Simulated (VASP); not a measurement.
# Cu4Ru (P6/mmm) in VASP: a series of runs

Cu4Ru is run at these levels: PBE; tasks: single point.

All numbers are computed with VASP 6.6.1; they aren't measurements. Logs are shortened: lines on timing, memory, paths and dates and some standing lists are left out, and cuts for length are marked.

### 1 The cell of the first run

It takes space group P6/mmm (No. 191, hexagonal). Conventional cell: a = 4.119 Å, b = 4.119 Å, c = 4.817 Å, α = 90.00°, β = 90.00°, γ = 120.00°. Within 3.1 Å of Cu (site symmetry 3m) lie 5 Cu at 2.37 to 2.45 Å and 3 Ru at 2.68 Å. Within 3.5 Å of Ru (site symmetry 6/mmm) lie 12 Cu at 2.68 Å.

The cell was generated, and may not be a known phase.

### 2 Single point, PBE

INCAR

```
SYSTEM = Cu4Ru
PREC     = Accurate       ! precision mode
ENCUT    = 600            ! plane-wave cutoff, eV
EDIFF    = 1E-6           ! SCF threshold, eV
ISMEAR   = 0              ! smearing method
SIGMA    = 0.2            ! smearing width, eV
LREAL    = .FALSE.        ! projectors in reciprocal space
LASPH    = .TRUE.         ! aspherical terms in the spheres
NELM     = 120            ! most SCF steps
ALGO     = Normal         ! electronic algorithm
ISIF     = 2              ! what is computed and relaxed
LWAVE    = .FALSE.        ! write WAVECAR
LCHARG   = .FALSE.        ! write CHGCAR
GGA      = PE             ! functional
NBANDS   = 37             ! bands
GGA_COMPAT= .FALSE.
```

KPOINTS

```
Automatic mesh
0
G
  5 5 3
  0 0 0
```

POSCAR

```
Cu4Ru
1.0
    4.1188047175      0.0000000000      0.0000000000
   -2.0594023588      3.5669895186      0.0000000000
    0.0000000000      0.0000000000      4.8173153665
Cu Ru
4 1
Direct
    0.3333333333      0.6666666667      0.3907712649
    0.6666666667      0.3333333333      0.3907712649
    0.3333333333      0.6666666667      0.8821398535
    0.6666666667      0.3333333333      0.8821398535
    0.0000000000      0.0000000000      0.1364560633
```

Potentials or basis: VASP PAW PBE potentials, release 64 (Cu, Ru_pv).

Launch:

```sh
> cat potpaw_PBE.64/Cu/POTCAR potpaw_PBE.64/Ru_pv/POTCAR > POTCAR
> mpirun -np 1 vasp_std > vasp.out
```

OUTCAR:

```text
SYSTEM = Cu4Ru
   PREC = Accurate
   ENCUT = 600
   EDIFF = 1E-6
   ISMEAR = 0
   LREAL = .FALSE.
   LASPH = .TRUE.
   NELM = 120
   ISIF = 2
   GGA = PE

 ion  position               nearest neighbor table
   1  0.333  0.667  0.391-   3 2.37   2 2.38   2 2.38   2 2.38   3 2.45   5 2.68   5 2.68   5 2.68

   2  0.667  0.333  0.391-   4 2.37   1 2.38   1 2.38   1 2.38   4 2.45   5 2.68   5 2.68   5 2.68

   3  0.333  0.667  0.882-   1 2.37   4 2.38   4 2.38   4 2.38   1 2.45   5 2.68   5 2.68   5 2.68

   4  0.667  0.333  0.882-   2 2.37   3 2.38   3 2.38   3 2.38   2 2.45   5 2.68   5 2.68   5 2.68

   5  0.000  0.000  0.136-   1 2.68   2 2.68   2 2.68   1 2.68   2 2.68   1 2.68   3 2.68   4 2.68
                             4 2.68   3 2.68   3 2.68   4 2.68

  LATTYP: Found a hexagonal cell.
 ALAT       =     4.1188047175
 C/A-ratio  =     1.1695906208

  Lattice vectors:

 A1 = (   4.1188047175,   0.0000000000,   0.0000000000)
 A2 = (  -2.0594023588,   3.5669895186,   0.0000000000)
 A3 = (   0.0000000000,   0.0000000000,   4.8173153665)

Analysis of symmetry for initial positions (statically):
=====================================================================
 Subroutine PRICEL returns:
 Original cell was already a primitive cell.

 Routine SETGRP: Setting up the symmetry group for a
 hexagonal supercell.

 Subroutine GETGRP returns: Found 24 space group operations
 (whereof 12 operations were pure point group operations)
 out of a pool of 24 trial point group operations.

The static configuration has the point symmetry C_6v.
 The point group associated with its full space group is D_6h.

Analysis of symmetry for dynamics (positions and initial velocities):
=====================================================================
 Subroutine PRICEL returns:
 Original cell was already a primitive cell.

 Routine SETGRP: Setting up the symmetry group for a
 hexagonal supercell.

 Subroutine GETGRP returns: Found 24 space group operations
 (whereof 12 operations were pure point group operations)
 out of a pool of 24 trial point group operations.

The dynamic configuration has the point symmetry C_6v.
 The point group associated with its full space group is D_6h.

 Subroutine INISYM returns: Found 24 space group operations
 (whereof 12 operations are pure point group operations),
 and found     1 'primitive' translations
[... 84 lines left out ...]
   ENCUT  =  600.0 eV  44.10 Ry    6.64 a.u.   8.23  8.23  9.62*2*pi/ulx,y,z
   NELM   =    120;   NELMIN=  2; NELMDL= -5     # of ELM steps
   EDIFF  = 0.1E-05   stopping-criterion for ELM
   LREAL  =      F    real-space projection
   EDIFFG = 0.1E-04   stopping-criterion for IOM
   NSW    =      0    number of steps for IOM
   IBRION =     -1    ionic relax: 0-MD 1-quasi-New 2-CG
   NFREE  =      0    steps in history (QN), initial steepest desc. (CG)
   ISIF   =      2    stress and relaxation
   ISYM   =      2    0-nonsym 1-usesym 2-fastsym
   POTIM  = 0.5000    time-step for ionic-motion
   TEBEG  =    0.0;   TEEND  =   0.0 temperature during run
   PSTRESS=    0.0 pullay stress
   NELECT =      58.0000    total number of electrons
   NUPDOWN=      -1.0000    fix difference up-down
   EMIN   =  10.00;   EMAX   =-10.00  energy-range for DOS
   EFERMI =   0.00;   METHOD = LEGACY
   ISMEAR =     0;   SIGMA  =   0.20  broadening in eV -4-tet -1-fermi 0-gaus
   EFERMI_NEDOS =   21; number of points for ismear=-14 and -15
   IALGO  =     38    algorithm
   IMIX   =      4    mixing-type and parameters
     AMIX     =   0.40;   BMIX     =  1.00
     AMIX_MAG =   1.60;   BMIX_MAG =  1.00
  volume/ion in A,a.u.               =      14.15        95.52
  Fermi-wavevector in a.u.,A,eV,Ry     =   1.531998  2.895056 31.933106  2.347017
  Thomas-Fermi vector in A             =   2.639265
   LORBIT       =      0    0 simple, 1 ext, 2 COOP (PROOUT), +10 PAW based schemes
   GGA     = PE    functional components
   LHFCALC =     F    Hartree Fock is set to
   AEXX    =    0.0000 exact exchange contribution
   IVDW    =     0    specifies the selected vdW correction
   LEPSILON=     F    determine dielectric tensor
   LRPA    =     F    only Hartree local field effects (RPA)
 non-spin polarized calculation
 Gauss-broadening in eV      SIGMA  =   0.20
  energy-cutoff  :      600.00
  volume of cell :       70.77
 maximum number of plane-waves:      2370
 NGX is ok and might be reduce to    36

 number of electron      58.0000026 magnetization

 Free energy of the ion-electron system (eV)
  ---------------------------------------------------
  ext. energy  EPLUGINS =         0.00000000
  ---------------------------------------------------
  free energy    TOTEN  =       -21.26621718 eV

  energy without entropy =      -21.10928010  energy(sigma->0) =      -21.18774864

 E-fermi :   6.4368     XC(G=0): -12.0199

 val. band max:        6.3969250334   @ k =   0.0000   0.0000   0.3333
 cond. band min:       6.4427095519   @ k =   0.2000  -0.0000   0.3333
 fundamental gap:      0.0457845185
 Fermi energy:         6.4368468564

 k-point     1 :       0.0000    0.0000    0.0000
  band No.  band energies     occupation
      1     -35.5609      2.00000
      2     -35.5609      2.00000
      3     -35.4228      2.00000
      4      -1.3968      2.00000
      5       2.2359      2.00000
      6       2.2359      2.00000
[... 389 lines left out ...]
     36      15.7208      0.00000
     37      16.2950      0.00000

------------------------ aborting loop because EDIFF is reached ----------------------------------------

  FORCE on cell =-STRESS in cart. coord.  units (eV):
  Direction    XX          YY          ZZ          XY          YZ          ZX
  --------------------------------------------------------------------------------------
  -------------------------------------------------------------------------------------
  Total        0.0516711      0.0516711      0.1297867     -0.0000000      0.0000000      0.0000000
  in kB        1.1697148      1.1697148      2.9380746     -0.0000000      0.0000000      0.0000000
  external PRESSURE =       1.7591681 kB  Pullay stress =       0.0000000 kB

 VOLUME and BASIS-vectors are now :
 -----------------------------------------------------------------------------
  energy-cutoff  :      600.00
  volume of cell :       70.77
      direct lattice vectors                 reciprocal lattice vectors
     4.118804717  0.000000000  0.000000000     0.242788884  0.140174227  0.000000000
    -2.059402359  3.566989519  0.000000000     0.000000000  0.280348455  0.000000000
     0.000000000  0.000000000  4.817315366     0.000000000  0.000000000  0.207584500

 POSITION                                       TOTAL-FORCE (eV/Angst)
 -----------------------------------------------------------------------------------
     -0.00000      2.37799      1.88247        -0.000000      0.000000     -0.005843
      2.05940      1.18900      1.88247        -0.000000     -0.000000     -0.005843
     -0.00000      2.37799      4.24955        -0.000000      0.000000      0.005843
      2.05940      1.18900      4.24955         0.000000     -0.000000      0.005843
      0.00000      0.00000      0.65735        -0.000000     -0.000000     -0.000000
 -----------------------------------------------------------------------------------
    total drift:                                0.000000      0.000000      0.001204

  FREE ENERGIE OF THE ION-ELECTRON SYSTEM (eV)
  ---------------------------------------------------
  free  energy   TOTEN  =       -21.2662171831 eV

  energy  without entropy=      -21.1092801004  energy(sigma->0) =      -21.18774864
```

stdout:

```text
POSCAR found type information on POSCAR CuRu
 POSCAR found :  2 types and       5 ions
 scaLAPACK will be used
 LDA part: xc-table for (Slater+PW92), standard interpolation
 POSCAR, INCAR and KPOINTS ok, starting setup
 FFT: planning ... GRIDC
 FFT: planning ... GRID_SOFT
 FFT: planning ... GRID
 WAVECAR not read
 entering main loop
```

It took 34 s on 1 thread of Intel Xeon (Emerald Rapids), shared host; peak memory 0.22 GiB.

Results:

- Free energy: -21.2662 eV
- Pressure: 0.2 GPa
- Largest force: 0.006 eV/Å
- Band gap on the k mesh: zero (bands 29 and 30 overlap by 0.55 eV)

Forces in eV/Å, atoms in the order of the input:
```
Cu   0.000  0.000 -0.006
Cu   0.000  0.000 -0.006
Cu   0.000  0.000  0.006
Cu   0.000  0.000  0.006
Ru   0.000  0.000  0.000
```

Stress tensor (GPa, compression positive):
```
0.12 0.00 0.00
0.00 0.12 0.00
0.00 0.00 0.29
```

Caveat: the k points lie up to 0.43 Å⁻¹ apart, too coarse for converged energies and pressures of a metal.

### 3 Single point, PBE

This run uses another cell than the first one, of 22.54 Å³/atom.

INCAR

```
SYSTEM = Cu4Ru
  PREC = Accurate
  ENCUT = 600
  EDIFF = 1E-6
  ISMEAR = 0
  SIGMA = 0.2
  LREAL = .False.
  LASPH = .True.
  NELM = 120
  ALGO = Normal
  ISIF = 2
  LWAVE = .False.
  LCHARG = .False.
  GGA = PE
  NBANDS = 37
  GGA_COMPAT = .False.
```

KPOINTS

```
regular mesh
0
Gamma
  5 5 3
  0 0 0
```

POSCAR

```
Cu4Ru
1.0
    4.2957153706      0.0000000000      0.0000000000
   -2.1478576853      3.7201986384      0.0000000000
    0.0000000000      0.0000000000      7.0525320682
Cu Ru
4 1
Direct
    0.3333333333      0.6666666667      0.0000000000
    0.6666666667      0.3333333333      0.0000000000
    0.0000000000      0.0000000000      0.6650596041
    0.0000000000      0.0000000000      0.3349403959
    0.0000000000      0.0000000000      0.0000000000
```

Potentials or basis: VASP PAW PBE potentials, release 64 (Cu, Ru_pv).

Launch:

```sh
> cat potpaw_PBE.64/Cu/POTCAR potpaw_PBE.64/Ru_pv/POTCAR > POTCAR
> mpirun -np 1 vasp_std > vasp.out
```

Run time: 69 s. Hardware: 1 thread of Intel Xeon 8481C, shared host; peak memory 0.27 GiB.

The run converged. Its results:

- Free energy: -18.0369 eV
- Pressure: -0.3 GPa
- Largest force: 0.006 eV/Å
- Band gap on the k mesh: zero (bands 29 and 30 overlap by 0.24 eV)

Forces in eV/Å, atoms in the order of the input:
```
Cu   0.000  0.000  0.000
Cu   0.000  0.000  0.000
Cu   0.000  0.000 -0.006
Cu   0.000  0.000  0.006
Ru   0.000  0.000  0.000
```

Stress tensor (GPa, compression positive):
```
-0.52  0.00  0.00
 0.00 -0.52  0.00
 0.00  0.00  0.23
```

Levels at points of the mesh, in eV from the Fermi level:
| k point | band 27 | band 28 | band 29 | band 30 | band 31 | band 32 |
| --- | --- | --- | --- | --- | --- | --- |
| (0.00, 0.00, 0.00) | -1.04 | -1.00 | -0.06 | 0.14 | 0.14 | 5.92 |

The gap in the log of VASP goes by the Fermi energy; the results here count the filled bands.